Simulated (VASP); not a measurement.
Wanted: the native input for a VASP 6.6.1 run.

```yaml
Task: single point
Functional: PBE
Potentials_or_basis: VASP PAW PBE potentials, release 64 (Ta_sv_GW, Cu_sv_GW, O)
Cutoff: 610 eV
k_mesh: 10 × 10 × 10
Occupations: gaussian, width 0.085 eV
Spin: no spin polarisation
Hubbard_terms: Cu d U = 7.8 eV, J = 0.69 eV
Dipole_correction: no
LDAUTYPE: 1
Hund's_J: 0.69
k_mesh_for_the_DOS: 15 × 15 × 15
Occupations_for_the_DOS: tetrahedron
Further_INCAR_settings: ALGO = Normal; EDIFF = 1e-06; NBANDS = 30
```

The system is TaCuO2.

```
CELL_PARAMETERS angstrom
3.07835 0.00000 0.00000
-1.53917 2.66593 0.00000
0.00000 -1.77728 5.70581
ATOMIC_POSITIONS crystal
Ta 0.50000 0.00000 0.50000
Cu 0.00000 0.00000 0.00000
O 0.11900 0.23800 0.35700
O 0.88100 0.76200 0.64300
```

These files were run (other wordings do the same):

POSCAR

```
TaCuO2
1.0
    3.0783470000      0.0000000000      0.0000000000
   -1.5391730000      2.6659310000      0.0000000000
    0.0000000000     -1.7772840000      5.7058080000
Ta Cu O
1 1 2
Direct
    0.5000000000      0.0000000000      0.5000000000
    0.0000000000      0.0000000000      0.0000000000
    0.1190000000      0.2380000000      0.3570000000
    0.8810000000      0.7620000000      0.6430000000
```

INCAR.step1

```
SYSTEM = TaCuO2
PREC = Accurate
ENCUT = 610
EDIFF = 1E-6
ISMEAR = 0
SIGMA = 0.085
LREAL = .FALSE.
LASPH = .TRUE.
NELM = 200
ALGO = Normal
ISIF = 2
LWAVE = .FALSE.
LCHARG = .TRUE.
LMAXMIX = 4
LDAU = .TRUE.
LDAUTYPE = 1
LDAUL = -1 2 -1
LDAUU = 0 7.8 0
LDAUJ = 0 0.69 0
LDAUPRINT = 1
GGA = PE
NBANDS = 30
GGA_COMPAT = .FALSE.
NEDOS = 2001
LORBIT = 11
```

KPOINTS.step1

```
regular mesh
0
G
  10 10 10
  0 0 0
```

INCAR.step2

```
SYSTEM = TaCuO2
PREC = Accurate
ENCUT = 610
EDIFF = 1E-6
ISMEAR = -5
SIGMA = 0.085
LREAL = .FALSE.
LASPH = .TRUE.
NELM = 200
ALGO = Normal
ISIF = 2
LWAVE = .FALSE.
LCHARG = .FALSE.
LMAXMIX = 4
LDAU = .TRUE.
LDAUTYPE = 1
LDAUL = -1 2 -1
LDAUU = 0 7.8 0
LDAUJ = 0 0.69 0
LDAUPRINT = 1
GGA = PE
LORBIT = 11
NBANDS = 30
NEDOS = 2001
ICHARG = 11
GGA_COMPAT = .FALSE.
```

KPOINTS.step2

```
regular mesh
0
G
  15 15 15
  0 0 0
```

Potentials or basis: VASP PAW PBE potentials, release 64 (Ta_sv_GW, Cu_sv_GW, O).

The run is started by

```bash
$ cat potpaw_PBE.64/Ta_sv_GW/POTCAR potpaw_PBE.64/Cu_sv_GW/POTCAR potpaw_PBE.64/O/POTCAR > POTCAR
$ cp INCAR.step1 INCAR
$ cp KPOINTS.step1 KPOINTS
$ mpirun -np 1 vasp_std > vasp.out
$ cp INCAR.step2 INCAR
$ cp KPOINTS.step2 KPOINTS
$ mpirun -np 1 vasp_std > vasp.out
```

Results of the run:

```yaml
Valence_electrons_inside_the_program's_atomic_spheres: Ta 11.97; Cu 17.62; O 5.20
```

Caveat: U without spin polarisation on a metal has little footing.

Run time: 6.4 min on 1 thread of Intel(R) Xeon(R) 6975P-C (Granite Rapids), on a shared host, peak memory 0.76 GiB.
